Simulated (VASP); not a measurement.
# Au in VASP: relaxation of the atoms with PBE

Aim: the relaxation of the atoms of Au with PBE.

Program: VASP 6.6.1. These are calculated values, not measurements. Logs are shortened: lines on timing, memory, paths and dates and some standing lists are left out, and cuts for length are marked.

**1. The cell of the first run**

The cell holds a slab with vacuum, 3 atoms: a = 2.940 Å, b = 4.158 Å, c = 18.940 Å, α = 90.00°, β = 90.00°, γ = 90.00°.

**2. Relaxation of the atoms, PBE**

Input file INCAR:

```
  PREC = Accurate
  ENCUT = 520
  EDIFF = 1E-6
  ISMEAR = -1
  SIGMA = 0.05
  LREAL = F
  LASPH = T
  NELM = 60
  ALGO = Normal
  ISIF = 2
  LWAVE = F
  LCHARG = F
  LDIPOL = T
  IDIPOL = 3
  DIPOL = 0.5 0.5 0.500
  GGA = PE
  IBRION = 2
  NSW = 32
  EDIFFG = -0.01
  KPAR = 4
```

Input file KPOINTS:

```
Automatic mesh
0
Gamma
  12 9 1
```

Input file POSCAR:

```
Au
1.0
    2.9400990585      0.0000000000      0.0000000000
    0.0000000000      4.1579279633      0.0000000000
    0.0000000000      0.0000000000     18.9401000000
Au
3
Direct
    0.0000000000      0.0000000000      0.4253723590
    0.5000000000      0.5000000000      0.5000000022
    0.0000000000      0.0000000000      0.5746276388
```

Potentials or basis: VASP PAW PBE potentials, release 64 (Au).

Started as:

```console
$ cat potpaw_PBE.64/Au/POTCAR > POTCAR
$ mpirun -np 4 vasp_std > vasp.out
```

OUTCAR:

```text
PREC = Accurate
   ENCUT = 520
   EDIFF = 1E-6
   ISMEAR = -1
   LREAL = F
   LASPH = T
   NELM = 60
   ISIF = 2
   GGA = PE
   IBRION = 2
   NSW = 32
   EDIFFG = -0.01

 ion  position               nearest neighbor table
   1  0.000  0.000  0.425-   3 2.83   2 2.91   2 2.91   2 2.91   2 2.91
   2  0.500  0.500  0.500-   3 2.91   3 2.91   3 2.91   3 2.91   1 2.91   1 2.91   1 2.91   1 2.91

   3  0.000  0.000  0.575-   1 2.83   2 2.91   2 2.91   2 2.91   2 2.91

  LATTYP: Found a simple orthorhombic cell.
 ALAT       =     2.9400990585
 B/A-ratio  =     1.4142135624
 C/A-ratio  =     6.4419938319

  Lattice vectors:

 A1 = (   2.9400990585,   0.0000000000,   0.0000000000)
 A2 = (   0.0000000000,   4.1579279633,   0.0000000000)
 A3 = (   0.0000000000,   0.0000000000,  18.9401000000)

Analysis of symmetry for initial positions (statically):
=====================================================================
 Subroutine PRICEL returns:
 Original cell was already a primitive cell.

 Routine SETGRP: Setting up the symmetry group for a
 simple orthorhombic supercell.

 Subroutine GETGRP returns: Found  8 space group operations
 (whereof  8 operations were pure point group operations)
 out of a pool of  8 trial point group operations.

The static configuration has the point symmetry D_2h.

Analysis of symmetry for dynamics (positions and initial velocities):
=====================================================================
 Subroutine PRICEL returns:
 Original cell was already a primitive cell.

 Routine SETGRP: Setting up the symmetry group for a
 simple orthorhombic supercell.

 Subroutine GETGRP returns: Found  8 space group operations
 (whereof  8 operations were pure point group operations)
 out of a pool of  8 trial point group operations.

The dynamic configuration has the point symmetry D_2h.

 Subroutine INISYM returns: Found  8 space group operations
 (whereof  8 operations are pure point group operations),
 and found     1 'primitive' translations

----------------------------------------------------------------------------------------

                                     Primitive cell

  volume of cell :     231.5374

  direct lattice vectors                    reciprocal lattice vectors
     2.940099058  0.000000000  0.000000000     0.340124594  0.000000000  0.000000000
     0.000000000  4.157927963  0.000000000     0.000000000  0.240504407  0.000000000
     0.000000000  0.000000000 18.940100000     0.000000000  0.000000000  0.052798032

  length of vectors
     2.940099058  4.157927963 18.940100000     0.340124594  0.240504407  0.052798032

  position of ions in fractional coordinates (direct lattice)
     0.000000000  0.000000000  0.425372359
     0.500000000  0.500000000  0.500000002
     0.000000000  0.000000000  0.574627639

  ion indices of the primitive-cell ions
   primitive index   ion index
                 1           1
                 2           2
                 3           3

----------------------------------------------------------------------------------------

 KPOINTS: Automatic mesh

Automatic generation of k-mesh.
 Grid dimensions read from file:
 generate k-points for:   12    9    1

 Generating k-lattice:

  Cartesian coordinates                     Fractional coordinates (reciprocal lattice)
     0.028343716  0.000000000  0.000000000     0.083333333  0.000000000  0.000000000
     0.000000000  0.026722712  0.000000000     0.000000000  0.111111111  0.000000000
     0.000000000  0.000000000  0.052798032     0.000000000  0.000000000  1.000000000

  Length of vectors
     0.028343716  0.026722712  0.052798032

  Shift w.r.t. Gamma in fractional coordinates (k-lattice)
     0.000000000  0.000000000  0.000000000

 Subroutine IBZKPT returns following result:
 ===========================================

 Found     35 irreducible k-points:

 Following reciprocal coordinates:
            Coordinates               Weight
  0.000000  0.000000  0.000000      1.000000
  0.083333  0.000000  0.000000      2.000000
  0.166667  0.000000  0.000000      2.000000
  0.250000  0.000000  0.000000      2.000000
  0.333333  0.000000  0.000000      2.000000
  0.416667  0.000000  0.000000      2.000000
[... 16 lines left out ...]
  0.083333  0.333333  0.000000      4.000000
  0.166667  0.333333  0.000000      4.000000
 [... further k-points ...]
   k-points           NKPTS =     35   k-points in BZ     NKDIM =     35   number of bands    NBANDS=     20
   number of dos      NEDOS =    301   number of ions     NIONS =      3
   total plane-waves  NPLWV = 110592
   dimension x,y,z NGX =    24 NGY =   32 NGZ =  144
   dimension x,y,z NGXF=    48 NGYF=   64 NGZF=  288
   ions per type =               3
   NGX,Y,Z   is equivalent  to a cutoff of  13.57, 12.79, 12.64 a.u.
   NGXF,Y,Z  is equivalent  to a cutoff of  27.14, 25.59, 25.28 a.u.
 SYSTEM =  unknown system
   PREC   = accura    normal or accurate (medium, high low for compatibility)
   ISTART =      0    job   : 0-new  1-cont  2-samecut
   ICHARG =      2    charge: 1-file 2-atom 10-const
   ISPIN  =      1    spin polarized calculation?
   LNONCOLLINEAR =      F non collinear calculations
   LSORBIT =      F    spin-orbit coupling
   LASPH  =      T    aspherical Exc in radial PAW
   ENCUT  =  520.0 eV  38.22 Ry    6.18 a.u.   5.47  7.73 35.22*2*pi/ulx,y,z
   NELM   =     60;   NELMIN=  2; NELMDL= -5     # of ELM steps
   EDIFF  = 0.1E-05   stopping-criterion for ELM
   LREAL  =      F    real-space projection
   EDIFFG = -.1E-01   stopping-criterion for IOM
   NSW    =     32    number of steps for IOM
   IBRION =      2    ionic relax: 0-MD 1-quasi-New 2-CG
   NFREE  =      1    steps in history (QN), initial steepest desc. (CG)
   ISIF   =      2    stress and relaxation
   ISYM   =      2    0-nonsym 1-usesym 2-fastsym
   POTIM  = 0.5000    time-step for ionic-motion
   TEBEG  =    0.0;   TEEND  =   0.0 temperature during run
   PSTRESS=    0.0 pullay stress
   NELECT =      33.0000    total number of electrons
   NUPDOWN=      -1.0000    fix difference up-down
   EMIN   =  10.00;   EMAX   =-10.00  energy-range for DOS
   EFERMI =   0.00;   METHOD = LEGACY
   ISMEAR =    -1;   SIGMA  =   0.05  broadening in eV -4-tet -1-fermi 0-gaus
   EFERMI_NEDOS =   21; number of points for ismear=-14 and -15
   IALGO  =     38    algorithm
   IMIX   =      4    mixing-type and parameters
     AMIX     =   0.40;   BMIX     =  1.00
     AMIX_MAG =   1.60;   BMIX_MAG =  1.00
  volume/ion in A,a.u.               =      77.18       520.83
  Fermi-wavevector in a.u.,A,eV,Ry     =   0.855144  1.615987  9.949542  0.731271
  Thomas-Fermi vector in A             =   1.971848
   LORBIT       =      0    0 simple, 1 ext, 2 COOP (PROOUT), +10 PAW based schemes
   GGA     = PE    functional components
   LHFCALC =     F    Hartree Fock is set to
   AEXX    =    0.0000 exact exchange contribution
   IVDW    =     0    specifies the selected vdW correction
   LEPSILON=     F    determine dielectric tensor
   LRPA    =     F    only Hartree local field effects (RPA)
 conjugate gradient relaxation of ions
 non-spin polarized calculation
  energy-cutoff  :      520.00
  volume of cell :      231.54
 maximum number of plane-waves:      6299
 NGX is ok and might be reduce to    24

 number of electron      32.9999994 magnetization

 dipolmoment           0.000000      0.000000     -0.000000 electrons x Angstroem

 Free energy of the ion-electron system (eV)
  ---------------------------------------------------
  ext. energy  EPLUGINS =         0.00000000
  ---------------------------------------------------
  free energy    TOTEN  =        -8.22776028 eV

  energy without entropy =       -8.21960851  energy(sigma->0) =       -8.22368440

 E-fermi :  -2.0334     XC(G=0):  -3.8051

 val. band max:       -2.0790488845   @ k =   0.0000   0.4444   0.0000
 cond. band min:      -1.8860647941   @ k =   0.3333   0.1111   0.0000
 fundamental gap:      0.1929840904
 Fermi energy:        -2.0334132108

 k-point     1 :       0.0000    0.0000    0.0000
  band No.  band energies     occupation
      1      -9.5495      2.00000
      2      -7.6665      2.00000
      3      -6.9083      2.00000
      4      -6.7560      2.00000
      5      -6.1238      2.00000
      6      -5.7665      2.00000
[... 12 lines left out ...]
     19       1.6343      0.00000
     20       2.5463      0.00000

 k-point     2 :       0.0833    0.0000    0.0000
  band No.  band energies     occupation
      1      -9.3998      2.00000
      2      -7.5354      2.00000
      3      -6.7245      2.00000
      4      -6.7061      2.00000
      5      -6.1757      2.00000
      6      -6.0886      2.00000
[... 12 lines left out ...]
     19       1.9730      0.00000
     20       2.6758      0.00000

 k-point     3 :       0.1667    0.0000    0.0000
  band No.  band energies     occupation
      1      -8.9828      2.00000
      2      -7.1930      2.00000
      3      -6.5443      2.00000
      4      -6.4933      2.00000
      5      -6.3376      2.00000
      6      -6.3325      2.00000
[... 12 lines left out ...]
     19       2.8604      0.00000
     20       3.0525      0.00000

 k-point     4 :       0.2500    0.0000    0.0000
  band No.  band energies     occupation
      1      -8.4168      2.00000
      2      -6.8754      2.00000
      3      -6.7959      2.00000
      4      -6.5767      2.00000
      5      -6.5628      2.00000
      6      -6.2502      2.00000
[... 429 lines left out ...]
 k-point    23 :       0.0833    0.3333    0.0000
  band No.  band energies     occupation
      1      -8.5502      2.00000
      2      -7.4152      2.00000
      3      -7.3472      2.00000
      4      -6.3842      2.00000
      5      -6.1927      2.00000
      6      -5.7704      2.00000
[... 12 lines left out ...]
     19       0.5632      0.00000
     20       0.9882      0.00000

 k-point    24 :       0.1667    0.3333    0.0000
  band No.  band energies     occupation
      1      -8.1566      2.00000
      2      -7.0540      2.00000
      3      -7.0024      2.00000
      4      -6.5558      2.00000
      5      -6.1596      2.00000
      6      -5.7935      2.00000
[... 12 lines left out ...]
     19       1.2141      0.00000
     20       1.5764      0.00000

 [... further k-points ...]

------------------------ aborting loop because EDIFF is reached ----------------------------------------

 vacuum level on the upper side and lower side of the slab       (xc-potential included)        -0.010        -0.010

  FORCE on cell =-STRESS in cart. coord.  units (eV):
  Direction    XX          YY          ZZ          XY          YZ          ZX
  --------------------------------------------------------------------------------------
  -------------------------------------------------------------------------------------
  Total       -4.1203961     -1.8554448     -0.0518279     -0.0000000      0.0000000      0.0000000
  in kB      -28.5120443    -12.8391839     -0.3586353     -0.0000000      0.0000000      0.0000000
  external PRESSURE =     -13.9032878 kB  Pullay stress =       0.0000000 kB

 VOLUME and BASIS-vectors are now :
 -----------------------------------------------------------------------------
  energy-cutoff  :      520.00
  volume of cell :      231.54
      direct lattice vectors                 reciprocal lattice vectors
     2.940099058  0.000000000  0.000000000     0.340124594  0.000000000  0.000000000
     0.000000000  4.157927963  0.000000000     0.000000000  0.240504407  0.000000000
     0.000000000  0.000000000 18.940100000     0.000000000  0.000000000  0.052798032

 POSITION                                       TOTAL-FORCE (eV/Angst)
 -----------------------------------------------------------------------------------
      0.00000      0.00000      8.05660         0.000000     -0.000000      0.003411
      1.47005      2.07896      9.47005        -0.000000      0.000000      0.000000
      0.00000      0.00000     10.88350        -0.000000      0.000000     -0.003411
 -----------------------------------------------------------------------------------
    total drift:                                0.000000      0.000000     -0.000008

  FREE ENERGIE OF THE ION-ELECTRON SYSTEM (eV)
  ---------------------------------------------------
  free  energy   TOTEN  =        -8.2277602794 eV

  energy  without entropy=       -8.2196085136  energy(sigma->0) =       -8.22368440

 reached required accuracy - stopping structural energy minimisation

 vacuum level on the upper side and lower side of the slab         3.118         3.118
```

It took 70 s on 4 MPI ranks of Oxide Virtual Turin-like, shared host; peak memory 0.37 GiB.

Results:

* Free energy: -8.2278 eV
* Largest force after relaxing: 0.003 eV/Å
* Band gap on the k mesh: zero (an odd number of electrons rules out a gap without spin polarisation)

Forces in eV/Å, atoms in the order of the input:
```
Au   0.000  0.000  0.003
Au   0.000  0.000  0.000
Au   0.000  0.000 -0.003
```

Final structure:
```xyz
3
Lattice="2.9401 0.0000 0.0000 0.0000 4.1579 0.0000 0.0000 0.0000 18.9401" Properties=species:S:1:pos:R:3 pbc="T T T"
Au    0.0000    0.0000    8.0566
Au    1.4701    2.0790    9.4701
Au    0.0000    0.0000   10.8835
```

Levels at points of the mesh, in eV from the Fermi level:
```
           k point  band 14  band 15  band 16  band 17  band 18  band 19  band 20
(0.00, 0.00, 0.00)    -2.07    -1.77    -1.39    -1.36     1.44     3.67     4.58
(0.50, 0.00, 0.00)    -1.48    -1.41     0.53     0.53     2.31     3.26     5.14
```

Caveat: the relaxation stopped at its first step, so nothing moved; spin-orbit coupling is left out, which moves the levels of the heavy elements.

The gap in the log of VASP goes by the Fermi energy; the results here count the filled bands.